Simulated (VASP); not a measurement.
# TaSi2 (P6_222) in VASP: further runs, part 2 of 2

VASP 6.6.1.

**4. Single point, PBE+D4**

This run uses another cell than the first one, of 14.32 Å³/atom.

INCAR reads:

```
SYSTEM = TaSi2
ALGO = Normal
EDIFF = 1E-6
ENCUT = 520
GGA = PE
ISIF = 2
ISMEAR = -1
IVDW = 13
LASPH = .TRUE.
LCHARG = .TRUE.
LELF = .TRUE.
LREAL = .FALSE.
LVHAR = .TRUE.
LWAVE = .FALSE.
NBANDS = 38
NELM = 100
PREC = Accurate
SIGMA = 0.05
```

KPOINTS reads:

```
k-points
0
G
  7 7 4
  0 0 0
```

POSCAR reads:

```
TaSi2
1.0
    4.7598047035      0.0000000000      0.0000000000
   -2.3799023518      4.1221117903      0.0000000000
    0.0000000000      0.0000000000      6.5673199414
Ta Si
3 6
Direct
    0.0000000000      0.5000000000      0.1666666667
    0.5000000000      0.5000000000      0.8333333333
    0.5000000000      0.0000000000      0.5000000000
    0.3188141644      0.1594070822      0.1666666667
    0.1594070822      0.8405929178      0.8333333333
    0.8405929178      0.6811858356      0.5000000000
    0.6811858356      0.8405929178      0.1666666667
    0.8405929178      0.1594070822      0.8333333333
    0.1594070822      0.3188141644      0.5000000000
```

On the command line:

```bash
$ cat potpaw_PBE.64/Ta_pv/POTCAR potpaw_PBE.64/Si/POTCAR > POTCAR
$ mpirun -np 1 vasp_std > vasp.out
```

Run time: 3.6 min. Hardware: 1 thread of Intel Xeon 8259CL, shared host; peak memory 0.29 GiB.

Results (log left out):

```
Free energy                : -76.0454 eV
Pressure                   : 0.1 GPa
Largest force              : 0.005 eV/Å
Band gap on the k mesh     : zero (an odd number of electrons rules out a gap without spin polarisation)
Dispersion energy per atom : -0.423 eV
```

Forces in eV/Å, atoms in the order of the input:
```
Ta   0.000  0.000  0.000
Ta   0.000  0.000  0.000
Ta   0.000  0.000  0.000
Si  -0.004 -0.002  0.000
Si  -0.004  0.002  0.000
Si   0.000  0.005  0.000
Si   0.004  0.002  0.000
Si   0.004 -0.002  0.000
Si   0.000 -0.005  0.000
```

Levels at points of the mesh, in eV from the Fermi level:
```csv
k point,band 27,band 28,band 29,band 30,band 31,band 32
"(0.00, 0.00, 0.00)",-2.21,-2.21,-1.49,0.71,3.04,3.04
"(0.00, 0.00, 0.50)",-1.78,-1.78,1.11,1.11,2.66,2.66
```

Caveat: spin-orbit coupling is left out, which moves the levels of the heavy elements.

**5. Relaxation of cell and atoms, PBE+D4**

This run uses another cell than the first one, of 14.43 Å³/atom.

INCAR reads:

```
PREC = Accurate
ENCUT = 600
EDIFF = 1E-6
ISMEAR = -1
SIGMA = 0.05
LREAL = F
LASPH = T
NELM = 80
ALGO = Normal
ISIF = 3
LWAVE = F
LCHARG = F
GGA = PE
IVDW = 13
IBRION = 2
NSW = 60
EDIFFG = -0.01
```

KPOINTS reads:

```
Automatic mesh
0
Gamma
  7 7 4
```

POSCAR reads:

```
TaSi2
1.0
    4.7800000000      0.0000000000      0.0000000000
   -2.3900000000      4.1396014301      0.0000000000
    0.0000000000      0.0000000000      6.5640000000
Ta Si
3 6
Direct
    0.0000000000      0.5000000000      0.1666666667
    0.5000000000      0.5000000000      0.8333333333
    0.5000000000      0.0000000000      0.5000000000
    0.3333000000      0.1666500000      0.1666666667
    0.1666500000      0.8333500000      0.8333333333
    0.8333500000      0.6667000000      0.5000000000
    0.6667000000      0.8333500000      0.1666666667
    0.8333500000      0.1666500000      0.8333333333
    0.1666500000      0.3333000000      0.5000000000
```

On the command line:

```bash
$ cat potpaw_PBE.64/Ta_pv/POTCAR potpaw_PBE.64/Si/POTCAR > POTCAR
$ mpirun -np 1 vasp_std > vasp.out
```

Wall time 13 min (1 thread of Intel Xeon 8259CL, shared host); peak memory 0.36 GiB.

Results (log left out):

- Free energy: -76.0474 eV
- Relaxed volume: 14.33 Å³/atom
- Relaxed cell: a = 4.760 Å, b = 4.760 Å, c = 6.570 Å, α = 90.00°, β = 90.00°, γ = 120.00°
- Space group after relaxing (to 0.1 Å): P6_222 (No. 180)
- Energy gained by relaxing: 17.1 meV/atom
- Ionic steps: 7
- Pressure after relaxing: 0.0 GPa
- Largest force after relaxing: 0.008 eV/Å
- Band gap on the k mesh: zero (an odd number of electrons rules out a gap without spin polarisation)
- Dispersion energy per atom: -0.423 eV

Forces in eV/Å, atoms in the order of the input:
```
Ta   0.000  0.000  0.000
Ta   0.000  0.000  0.000
Ta   0.000  0.000  0.000
Si   0.007  0.004  0.000
Si   0.007 -0.004  0.000
Si   0.000 -0.008  0.000
Si  -0.007 -0.004  0.000
Si  -0.007  0.004  0.000
Si   0.000  0.008  0.000
```

Stress tensor (GPa, compression positive):
```
 0.05  0.00  0.00
 0.00  0.05  0.00
 0.00  0.00 -0.07
```

The path:
```tsv
step	energy change (eV)	largest force (eV/Å)	pressure (GPa)	volume (Å³)
1	0.0000	0.7832	-0.78	129.88
2	-0.1290	0.2990	0.46	128.57
3	-0.1362	0.1342	0.95	128.18
4	-0.1510	0.0633	-0.82	129.52
5	-0.1533	0.0121	-0.37	129.16
6	-0.1528	0.0009	0.60	128.57
7	-0.1539	0.0078	0.01	128.93
```

Final structure:
```
Ta Si
1.0
     4.76038    0.00000    0.00000
    -2.38019    4.12261    0.00000
     0.00000    0.00000    6.56969
Ta Si
3 6
Direct
  0.00000 0.50000 0.16667
  0.50000 0.50000 0.83333
  0.50000 0.00000 0.50000
  0.31861 0.15931 0.16667
  0.15931 0.84069 0.83333
  0.84069 0.68139 0.50000
  0.68139 0.84069 0.16667
  0.84069 0.15931 0.83333
  0.15931 0.31861 0.50000
```

Levels at points of the mesh, in eV from the Fermi level:
```csv
k point,band 26,band 27,band 28,band 29,band 30,band 31,band 32,band 33
"(0.00, 0.00, 0.00)",-2.41,-2.20,-2.20,-1.48,0.72,3.04,3.04,3.48
"(0.00, 0.00, 0.50)",-1.99,-1.77,-1.77,1.11,1.11,2.66,2.66,3.47
```

Caveat: spin-orbit coupling is left out, which moves the levels of the heavy elements.

**6. Overview**

| task | level | cell | cutoff (eV) | gap on the mesh (eV) | pressure (GPa) | relaxed volume (Å³/atom) |
| --- | --- | --- | --- | --- | --- | --- |
| single point | PBEsol+D3(BJ) | a = 4.703, b = 4.703, c = 6.511 Å, angles 90.0, 90.0, 120.0°, 9 atoms, atomic positions A | 520 | none | 0.4 | - |
| relaxation of cell and atoms | PBEsol+D3(BJ) | relaxed from a = 4.780, b = 4.780, c = 6.564 Å, angles 90.0, 90.0, 120.0°, 9 atoms, atomic positions B | 600 | none | 0.0 | 13.88 |
| single point | PBE+D4 | a = 4.760, b = 4.760, c = 6.567 Å, angles 90.0, 90.0, 120.0°, 9 atoms, atomic positions A | 520 | none | 0.1 | - |
| relaxation of cell and atoms | PBE+D4 | relaxed from a = 4.780, b = 4.780, c = 6.564 Å, angles 90.0, 90.0, 120.0°, 9 atoms, atomic positions B | 600 | none | 0.0 | 14.33 |

Alike in all rows: potentials or basis VASP PAW PBE potentials, release 64 (Ta_pv, Si); no spin polarisation; k mesh 7 × 7 × 4; smearing fermi-dirac 0.05 eV.

Caveats: spin-orbit coupling is left out, which moves the levels of the heavy elements; the PAW data sets were made with another functional, which shifts forces and pressure a little (at least some runs).

Total energies depend on the potentials used, so only differences within one code and one set of settings carry meaning.
